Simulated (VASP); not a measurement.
# Y (P6_3/mmc) in VASP: further runs

The runs below take Y through single point, with PBE.

All numbers are computed with VASP 6.6.1; they aren't measurements. Logs are shortened: lines on timing, memory, paths and dates and some standing lists are left out, and cuts for length are marked.

## Step 1: The cell of the first run

Symmetry: P6_3/mmc, No. 194, hexagonal system. Conventional cell: a = 3.040 Å, b = 3.040 Å, c = 9.757 Å, α = 90.00°, β = 90.00°, γ = 120.00°. Within 4.0 Å of Y (site symmetry -3m) lie 12 Y at 3.01 to 3.04 Å. Within 4.0 Å of Y (site symmetry -6m2) lie 12 Y at 3.01 to 3.04 Å.

## Step 2: Single point, PBE

INCAR

```
PREC     = Accurate       # precision mode
ENCUT    = 520            # plane-wave cutoff, eV
EDIFF    = 1E-7           # SCF threshold, eV
ISMEAR   = -5             # smearing method
SIGMA    = 0.1            # smearing width, eV
LREAL    = F              # projectors in reciprocal space
LASPH    = T              # aspherical terms in the spheres
NELM     = 60             # most SCF steps
ALGO     = Normal         # electronic algorithm
ISIF     = 2              # what is computed and relaxed
LWAVE    = F              # write WAVECAR
LCHARG   = F              # write CHGCAR
GGA      = PE             # functional
NBANDS   = 30             # bands
```

KPOINTS

```
regular mesh
0
Gamma
  10 10 3
```

POSCAR

```
Y
1.0
    3.0403597941      0.0000000000      0.0000000000
   -1.5201798970      2.6330288184      0.0000000000
    0.0000000000      0.0000000000      9.7574885999
Y
4
Direct
    0.0000000000      0.0000000000      0.0000000000
    0.0000000000      0.0000000000      0.5000000000
    0.3333333333      0.6666666667      0.2500000000
    0.6666666667      0.3333333333      0.7500000000
```

Potentials or basis: VASP PAW PBE potentials, release 64 (Y_sv).

Run with:

```sh
cat potpaw_PBE.64/Y_sv/POTCAR > POTCAR
mpirun -np 1 vasp_std > vasp.out
```

OUTCAR:

```text
PREC = Accurate
   ENCUT = 520
   EDIFF = 1E-7
   ISMEAR = -5
   LREAL = F
   LASPH = T
   NELM = 60
   ISIF = 2
   GGA = PE

 ion  position               nearest neighbor table
   1  0.000  0.000  0.000-   3 3.01   4 3.01   4 3.01   3 3.01   4 3.01   3 3.01   3 4.27   4 4.27
                             3 4.27   4 4.27   3 4.27   4 4.27
   2  0.000  0.000  0.500-   3 3.01   4 3.01   4 3.01   3 3.01   4 3.01   3 3.01   3 4.27   4 4.27
                             3 4.27   4 4.27   3 4.27   4 4.27
   3  0.333  0.667  0.250-   1 3.01   2 3.01   1 3.01   2 3.01   1 3.01   2 3.01   1 4.27   2 4.27
                             1 4.27   2 4.27   1 4.27   2 4.27
   4  0.667  0.333  0.750-   1 3.01   2 3.01   1 3.01   2 3.01   1 3.01   2 3.01   1 4.27   2 4.27
                             1 4.27   2 4.27   1 4.27   2 4.27

  LATTYP: Found a hexagonal cell.
 ALAT       =     3.0403597941
 C/A-ratio  =     3.2093203636

  Lattice vectors:

 A1 = (   3.0403597941,   0.0000000000,   0.0000000000)
 A2 = (  -1.5201798970,   2.6330288184,   0.0000000000)
 A3 = (   0.0000000000,   0.0000000000,   9.7574885999)

Analysis of symmetry for initial positions (statically):
=====================================================================
 Subroutine PRICEL returns:
 Original cell was already a primitive cell.

 Routine SETGRP: Setting up the symmetry group for a
 hexagonal supercell.

 Subroutine GETGRP returns: Found 24 space group operations
 (whereof 12 operations were pure point group operations)
 out of a pool of 24 trial point group operations.

The static configuration has the point symmetry D_3d.
 The point group associated with its full space group is D_6h.

Analysis of symmetry for dynamics (positions and initial velocities):
=====================================================================
 Subroutine PRICEL returns:
 Original cell was already a primitive cell.

 Routine SETGRP: Setting up the symmetry group for a
 hexagonal supercell.

 Subroutine GETGRP returns: Found 24 space group operations
 (whereof 12 operations were pure point group operations)
 out of a pool of 24 trial point group operations.

The dynamic configuration has the point symmetry D_3d.
 The point group associated with its full space group is D_6h.

 Subroutine INISYM returns: Found 24 space group operations
 (whereof 12 operations are pure point group operations),
[... 100 lines left out ...]
   ENCUT  =  520.0 eV  38.22 Ry    6.18 a.u.   5.65  5.65 18.14*2*pi/ulx,y,z
   NELM   =     60;   NELMIN=  2; NELMDL= -5     # of ELM steps
   EDIFF  = 0.1E-06   stopping-criterion for ELM
   LREAL  =      F    real-space projection
   EDIFFG = 0.1E-05   stopping-criterion for IOM
   NSW    =      0    number of steps for IOM
   IBRION =     -1    ionic relax: 0-MD 1-quasi-New 2-CG
   NFREE  =      0    steps in history (QN), initial steepest desc. (CG)
   ISIF   =      2    stress and relaxation
   ISYM   =      2    0-nonsym 1-usesym 2-fastsym
   POTIM  = 0.5000    time-step for ionic-motion
   TEBEG  =    0.0;   TEEND  =   0.0 temperature during run
   PSTRESS=    0.0 pullay stress
   NELECT =      44.0000    total number of electrons
   NUPDOWN=      -1.0000    fix difference up-down
   EMIN   =  10.00;   EMAX   =-10.00  energy-range for DOS
   EFERMI =   0.00;   METHOD = LEGACY
   ISMEAR =    -5;   SIGMA  =   0.10  broadening in eV -4-tet -1-fermi 0-gaus
   EFERMI_NEDOS =   21; number of points for ismear=-14 and -15
   IALGO  =     38    algorithm
   IMIX   =      4    mixing-type and parameters
     AMIX     =   0.40;   BMIX     =  1.00
     AMIX_MAG =   1.60;   BMIX_MAG =  1.00
  volume/ion in A,a.u.               =      19.53       131.78
  Fermi-wavevector in a.u.,A,eV,Ry     =   1.352030  2.554965 24.871230  1.827984
  Thomas-Fermi vector in A             =   2.479402
   LORBIT       =      0    0 simple, 1 ext, 2 COOP (PROOUT), +10 PAW based schemes
   GGA     = PE    functional components
   LHFCALC =     F    Hartree Fock is set to
   AEXX    =    0.0000 exact exchange contribution
   IVDW    =     0    specifies the selected vdW correction
   LEPSILON=     F    determine dielectric tensor
   LRPA    =     F    only Hartree local field effects (RPA)
 non-spin polarized calculation
 Fermi weights with tetrahedron method with Bloechl corrections
  energy-cutoff  :      520.00
  volume of cell :       78.11
 maximum number of plane-waves:      2125
 NGX is ok and might be reduce to    24

 number of electron      44.0000003 magnetization

 Free energy of the ion-electron system (eV)
  ---------------------------------------------------
  ext. energy  EPLUGINS =         0.00000000
  ---------------------------------------------------
  free energy    TOTEN  =       -20.81484800 eV

  energy without entropy =      -20.81484800  energy(sigma->0) =      -20.81484800

 E-fermi :   6.1218     XC(G=0): -11.6705

 val. band max:        6.0884562598   @ k =   0.1000   0.1000   0.3333
 cond. band min:       6.0997062021   @ k =   0.2000   0.1000   0.0000
 fundamental gap:      0.0112499423
 Fermi energy:         6.1218371645

 k-point     1 :       0.0000    0.0000    0.0000
  band No.  band energies     occupation
      1     -36.0062      2.00000
      2     -35.7773      2.00000
      3     -35.7199      2.00000
      4     -35.4756      2.00000
      5     -17.2920      2.00000
      6     -16.0929      2.00000
[... 781 lines left out ...]
     29       9.6968      0.00000
     30       9.8868      0.00000

 [... further k-points ...]

------------------------ aborting loop because EDIFF is reached ----------------------------------------

  FORCE on cell =-STRESS in cart. coord.  units (eV):
  Direction    XX          YY          ZZ          XY          YZ          ZX
  --------------------------------------------------------------------------------------
  -------------------------------------------------------------------------------------
  Total       21.2084852     21.2084852     20.8503594      0.0000000      0.0000000      0.0000000
  in kB      435.0123505    435.0123506    427.6667452      0.0000000      0.0000000      0.0000000
  external PRESSURE =     432.5638154 kB  Pullay stress =       0.0000000 kB

 VOLUME and BASIS-vectors are now :
 -----------------------------------------------------------------------------
  energy-cutoff  :      520.00
  volume of cell :       78.11
      direct lattice vectors                 reciprocal lattice vectors
     3.040359794  0.000000000  0.000000000     0.328908441  0.189895377  0.000000000
    -1.520179897  2.633028818  0.000000000     0.000000000  0.379790754  0.000000000
     0.000000000  0.000000000  9.757488600     0.000000000  0.000000000  0.102485387

 POSITION                                       TOTAL-FORCE (eV/Angst)
 -----------------------------------------------------------------------------------
      0.00000      0.00000      0.00000        -0.000000      0.000000      0.000000
      0.00000      0.00000      4.87874        -0.000000      0.000000      0.000000
     -0.00000      1.75535      2.43937        -0.000000      0.000000     -0.000000
      1.52018      0.87768      7.31812         0.000000     -0.000000      0.000000
 -----------------------------------------------------------------------------------
    total drift:                               -0.000000      0.000000     -0.000000

  FREE ENERGIE OF THE ION-ELECTRON SYSTEM (eV)
  ---------------------------------------------------
  free  energy   TOTEN  =       -20.8148480027 eV

  energy  without entropy=      -20.8148480027  energy(sigma->0) =      -20.81484800
```

OSZICAR:

```text
N       E                     dE             d eps       ncg     rms          rms(c)
DAV:   1     0.243998238090E+03    0.24400E+03   -0.23021E+04  1680   0.150E+03
DAV:   2     0.320087977504E+01   -0.24080E+03   -0.23350E+03  1882   0.356E+02
DAV:   3    -0.193459794194E+02   -0.22547E+02   -0.21043E+02  2656   0.607E+01
DAV:   4    -0.207515393668E+02   -0.14056E+01   -0.13986E+01  2164   0.158E+01
DAV:   5    -0.208000127581E+02   -0.48473E-01   -0.48464E-01  2326   0.262E+00    0.621E+01
DAV:   6    -0.206208844596E+02    0.17913E+00   -0.74905E-01  2282   0.463E+00    0.376E+01
DAV:   7    -0.208350445796E+02   -0.21416E+00   -0.15156E+00  2634   0.559E+00    0.326E+00
DAV:   8    -0.208143851945E+02    0.20659E-01   -0.13770E-01  1950   0.218E+00    0.106E+00
DAV:   9    -0.208150691625E+02   -0.68397E-03   -0.15041E-02  2122   0.746E-01    0.296E-01
DAV:  10    -0.208148771470E+02    0.19202E-03   -0.16409E-03  2106   0.240E-01    0.118E-01
DAV:  11    -0.208148499067E+02    0.27240E-04   -0.19476E-04  2216   0.806E-02    0.251E-02
DAV:  12    -0.208148489357E+02    0.97102E-06   -0.16080E-05  2356   0.217E-02    0.178E-02
DAV:  13    -0.208148476907E+02    0.12450E-05   -0.23831E-06  1954   0.108E-02    0.294E-03
DAV:  14    -0.208148479333E+02   -0.24263E-06   -0.10494E-07  1306   0.157E-03    0.121E-03
DAV:  15    -0.208148480027E+02   -0.69431E-07   -0.16410E-08  1098   0.819E-04
   1 F= -.20814848E+02 E0= -.20814848E+02  d E =0.000000E+00
```

stdout:

```text
POSCAR found type information on POSCAR Y
 POSCAR found :  1 types and       4 ions
 scaLAPACK will be used
 LDA part: xc-table for (Slater+PW92), standard interpolation
 POSCAR, INCAR and KPOINTS ok, starting setup
 FFT: planning ... GRIDC
 FFT: planning ... GRID_SOFT
 FFT: planning ... GRID
 WAVECAR not read
 entering main loop
 -----------------------------------------------------------------------------
|                                                                             |
|           W    W    AA    RRRRR   N    N  II  N    N   GGGG   !!!           |
|           W    W   A  A   R    R  NN   N  II  NN   N  G    G  !!!           |
|           W    W  A    A  R    R  N N  N  II  N N  N  G       !!!           |
|           W WW W  AAAAAA  RRRRR   N  N N  II  N  N N  G  GGG   !            |
|           WW  WW  A    A  R   R   N   NN  II  N   NN  G    G                |
|           W    W  A    A  R    R  N    N  II  N    N   GGGG   !!!           |
|                                                                             |
|     Tetrahedron method does not include variations of the Fermi             |
|     occupations, so forces and stress will be inaccurate. We suggest        |
|     using a different smearing scheme ISMEAR = 1 or 2 for metals in         |
|     relaxations.                                                            |
|                                                                             |
 -----------------------------------------------------------------------------
```

Run time: 59 s. Hardware: 1 thread of Intel Xeon 8481C, shared host; peak memory 0.24 GiB.

What came out:

```
Free energy            : -20.8148 eV
Pressure               : 43.3 GPa
Band gap on the k mesh : zero (bands 22 and 23 overlap by 2.30 eV)
```

Levels at points of the mesh, in eV from the Fermi level:
```csv
k point,band 19,band 20,band 21,band 22,band 23,band 24,band 25,band 26
"(0.00, 0.00, 0.00)",-2.97,-2.86,1.08,1.15,1.70,1.70,1.81,1.81
"(0.50, 0.00, 0.00)",-2.59,-1.80,-1.16,-0.61,-0.50,0.78,1.60,1.72
```

Caveat: the cell stands under pressure; tetrahedron occupations give inexact forces and stress in metals.

## Step 3: Single point, PBE

This run uses another cell than the first one, of 32.55 Å³/atom.

INCAR

```
PREC = Accurate
ENCUT = 520
EDIFF = 1E-6
ISMEAR = -1
SIGMA = 0.08
LREAL = F
LASPH = T
NELM = 100
ALGO = Normal
ISIF = 2
LWAVE = F
LCHARG = F
GGA = PE
NBANDS = 30
```

KPOINTS

```
Automatic mesh
0
Gamma
  10 10 3
```

POSCAR

```
Y
1.0
    3.6047451316      0.0000000000      0.0000000000
   -1.8023725658      3.1218008582      0.0000000000
    0.0000000000      0.0000000000     11.5687819565
Y
4
Direct
    0.0000000000      0.0000000000      0.0000000000
    0.0000000000      0.0000000000      0.5000000000
    0.3333333333      0.6666666667      0.2500000000
    0.6666666667      0.3333333333      0.7500000000
```

Potentials or basis: VASP PAW PBE potentials, release 64 (Y_sv).

Run with:

```sh
cat potpaw_PBE.64/Y_sv/POTCAR > POTCAR
mpirun -np 1 vasp_std > vasp.out
```

Wall time 66 s (1 thread of Intel Xeon 8481C, shared host); peak memory 0.29 GiB.

The run converged. Its results:

```yaml
Free_energy: -25.7680 eV
Pressure: 0.0 GPa
Band_gap_on_the_k_mesh: zero (bands 22 and 23 overlap by 1.09 eV)
```

Levels at points of the mesh, in eV from the Fermi level:
| k point | band 18 | band 19 | band 20 | band 21 | band 22 | band 23 | band 24 | band 25 | band 26 | band 27 |
| --- | --- | --- | --- | --- | --- | --- | --- | --- | --- | --- |
| (0.00, 0.00, 0.00) | -3.34 | -3.33 | -1.93 | 0.74 | 0.79 | 0.85 | 1.61 | 1.61 | 1.67 | 1.67 |
| (0.50, 0.00, 0.00) | -1.78 | -1.32 | -1.21 | -0.54 | -0.44 | -0.30 | 0.39 | 0.79 | 1.37 | 1.55 |

## Step 4: Single point, PBE

This run uses another cell than the first one, of 29.29 Å³/atom.

INCAR

```
SYSTEM = Y
PREC     = Accurate       ! precision mode
ENCUT    = 520            ! plane-wave cutoff, eV
EDIFF    = 1E-7           ! SCF threshold, eV
ISMEAR   = -1             ! smearing method
SIGMA    = 0.08           ! smearing width, eV
LREAL    = .FALSE.        ! projectors in reciprocal space
LASPH    = .TRUE.         ! aspherical terms in the spheres
NELM     = 100            ! most SCF steps
ALGO     = Normal         ! electronic algorithm
ISIF     = 2              ! what is computed and relaxed
LWAVE    = .FALSE.        ! write WAVECAR
LCHARG   = .FALSE.        ! write CHGCAR
GGA      = PE             ! functional
NBANDS   = 30             ! bands
```

KPOINTS

```
Automatic mesh
0
G
  10 10 3
  0 0 0
```

POSCAR

```
Y
1.0
    3.4787162767      0.0000000000      0.0000000000
   -1.7393581383      3.0126566682      0.0000000000
    0.0000000000      0.0000000000     11.1799858700
Y
4
Direct
    0.0000000000      0.0000000000      0.0000000000
    0.0000000000      0.0000000000      0.5000000000
    0.3333333333      0.6666666667      0.2500000000
    0.6666666667      0.3333333333      0.7500000000
```

Potentials or basis: VASP PAW PBE potentials, release 64 (Y_sv).

Run with:

```sh
cat potpaw_PBE.64/Y_sv/POTCAR > POTCAR
mpirun -np 1 vasp_std > vasp.out
```

OUTCAR:

```text
SYSTEM = Y
   PREC = Accurate
   ENCUT = 520
   EDIFF = 1E-7
   ISMEAR = -1
   LREAL = .FALSE.
   LASPH = .TRUE.
   NELM = 100
   ISIF = 2
   GGA = PE

 ion  position               nearest neighbor table
   1  0.000  0.000  0.000-   3 3.44   4 3.44   3 3.44   4 3.44   4 3.44   3 3.44
   2  0.000  0.000  0.500-   3 3.44   4 3.44   3 3.44   4 3.44   4 3.44   3 3.44
   3  0.333  0.667  0.250-   1 3.44   2 3.44   1 3.44   2 3.44   1 3.44   2 3.44
   4  0.667  0.333  0.750-   1 3.44   2 3.44   1 3.44   2 3.44   1 3.44   2 3.44

  LATTYP: Found a hexagonal cell.
 ALAT       =     3.4787162767
 C/A-ratio  =     3.2138251529

  Lattice vectors:

 A1 = (   3.4787162767,   0.0000000000,   0.0000000000)
 A2 = (  -1.7393581383,   3.0126566682,   0.0000000000)
 A3 = (   0.0000000000,   0.0000000000,  11.1799858700)

Analysis of symmetry for initial positions (statically):
=====================================================================
 Subroutine PRICEL returns:
 Original cell was already a primitive cell.

 Routine SETGRP: Setting up the symmetry group for a
 hexagonal supercell.

 Subroutine GETGRP returns: Found 24 space group operations
[... 171 lines left out ...]
 E-fermi :   3.6165     XC(G=0):  -9.8758

 val. band max:        3.6135154182   @ k =   0.2000   0.0000   0.3333
 cond. band min:       3.6600859727   @ k =   0.2000   0.0000   0.3333
 fundamental gap:      0.0465705545
 Fermi energy:         3.6165398467

 k-point     1 :       0.0000    0.0000    0.0000
  band No.  band energies     occupation
      1     -38.8181      2.00000
      2     -38.7656      2.00000
      3     -38.7621      2.00000
      4     -38.7088      2.00000
      5     -19.2372      2.00000
      6     -18.8476      2.00000
[... 781 lines left out ...]
     29       5.7442      0.00000
     30       6.0903      0.00000

 [... further k-points ...]

------------------------ aborting loop because EDIFF is reached ----------------------------------------

  FORCE on cell =-STRESS in cart. coord.  units (eV):
  Direction    XX          YY          ZZ          XY          YZ          ZX
  --------------------------------------------------------------------------------------
  -------------------------------------------------------------------------------------
  Total        3.3952329      3.3952329      3.4008077      0.0000000     -0.0000000      0.0000000
  in kB       46.4269603     46.4269603     46.5031909      0.0000000     -0.0000000      0.0000000
  external PRESSURE =      46.4523705 kB  Pullay stress =       0.0000000 kB

 VOLUME and BASIS-vectors are now :
 -----------------------------------------------------------------------------
  energy-cutoff  :      520.00
  volume of cell :      117.17
      direct lattice vectors                 reciprocal lattice vectors
     3.478716277  0.000000000  0.000000000     0.287462363  0.165966472  0.000000000
    -1.739358138  3.012656668  0.000000000     0.000000000  0.331932945  0.000000000
     0.000000000  0.000000000 11.179985870     0.000000000  0.000000000  0.089445551

 POSITION                                       TOTAL-FORCE (eV/Angst)
 -----------------------------------------------------------------------------------
      0.00000      0.00000      0.00000        -0.000000      0.000000     -0.000000
      0.00000      0.00000      5.58999        -0.000000      0.000000     -0.000000
     -0.00000      2.00844      2.79500         0.000000      0.000000      0.000000
      1.73936      1.00422      8.38499        -0.000000      0.000000      0.000000
 -----------------------------------------------------------------------------------
    total drift:                                0.000000     -0.000000      0.000000

  FREE ENERGIE OF THE ION-ELECTRON SYSTEM (eV)
  ---------------------------------------------------
  free  energy   TOTEN  =       -25.5963670072 eV

  energy  without entropy=      -25.4837150819  energy(sigma->0) =      -25.54004104
```

Wall time 2.6 min (1 thread of Intel Xeon Platinum 8259CL at 2.50GHz (Skylake/Cascade Lake), shared host); peak memory 0.28 GiB.

Results:

| Item | Value |
| --- | --- |
| Free energy | -25.5964 eV |
| Pressure | 4.6 GPa |
| Band gap on the k mesh | zero (bands 22 and 23 overlap by 1.21 eV) |

Caveat: the cell stands under pressure.

## Step 5: Overview

```csv
cell,smearing,gap on the mesh (eV),pressure (GPa)
"a = 3.040, b = 3.040, c = 9.757 Å, angles 90.0, 90.0, 120.0°, 4 atoms",tetrahedron,none,43.3
"a = 3.605, b = 3.605, c = 11.569 Å, angles 90.0, 90.0, 120.0°, 4 atoms",fermi-dirac 0.08 eV,none,0.0
"a = 3.479, b = 3.479, c = 11.180 Å, angles 90.0, 90.0, 120.0°, 4 atoms",fermi-dirac 0.08 eV,none,4.6
```

Alike in all rows: task single point; level PBE; potentials or basis VASP PAW PBE potentials, release 64 (Y_sv); no spin polarisation; k mesh 10 × 10 × 3; cutoff (eV) 520.

Caveats: the cell stands under pressure (at least some runs); tetrahedron occupations give inexact forces and stress in metals (at least some runs).

Absolute energies hang on the potentials; compare differences alone.

The gap in the log of VASP goes by the Fermi energy; the results here count the filled bands.